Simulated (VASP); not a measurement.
Wanted: the native input for a VASP 6.6.1 run.

| Property | Result |
| --- | --- |
| Task | single point |
| Functional | LDA |
| Potentials or basis | VASP PAW LDA potentials, release 64 (Zr_sv) |
| Cutoff | 520 eV |
| k mesh | 15 × 15 × 1 |
| Occupations | fermi-dirac, width 0.1 eV |
| Spin | no spin polarisation |
| Dipole correction | yes |
| Further INCAR settings | ALGO = Normal; EDIFF = 1e-06; NBANDS = 32 |

The structure of Zr lies in POSCAR:

```
Zr
1.0
    3.1435815864      0.0000000000      0.0000000000
   -1.5717907932      2.7224215127      0.0000000000
    0.0000000000      0.0000000000     23.6400000000
Zr
4
Direct
    0.8333333333      0.1666666667      0.3425202861
    0.1666666667      0.8333333333      0.4444942213
    0.8333333333      0.1666666667      0.5555057847
    0.1666666667      0.8333333333      0.6574797078
```

One way to write it, as run:

INCAR

```
SYSTEM = Zr
ALGO = Normal
DIPOL = 0.5 0.5 0.500
EDIFF = 1E-6
ENCUT = 520
IDIPOL = 3
ISIF = 2
ISMEAR = -1
LASPH = .True.
LCHARG = .False.
LDIPOL = .True.
LREAL = .False.
LWAVE = .False.
NBANDS = 32
NELM = 60
PREC = Accurate
SIGMA = 0.1
```

KPOINTS

```
k-points
0
Gamma
  15 15 1
  0 0 0
```

Potentials or basis: VASP PAW LDA potentials, release 64 (Zr_sv).

The run is started by

```bash
$ cat potpaw_LDA.64/Zr_sv/POTCAR > POTCAR
$ mpirun -np 1 vasp_std > vasp.out
```

It gave:

```json
{
  "Largest force": "0.009 eV/Å",
  "Band gap on the k mesh": "zero (bands 24 and 25 overlap by 1.35 eV)"
}
```

It took 2.9 min on 1 thread of AMD EPYC 9R45 96-Core Processor (Zen 5), with other jobs on the host, peak memory 0.29 GiB.
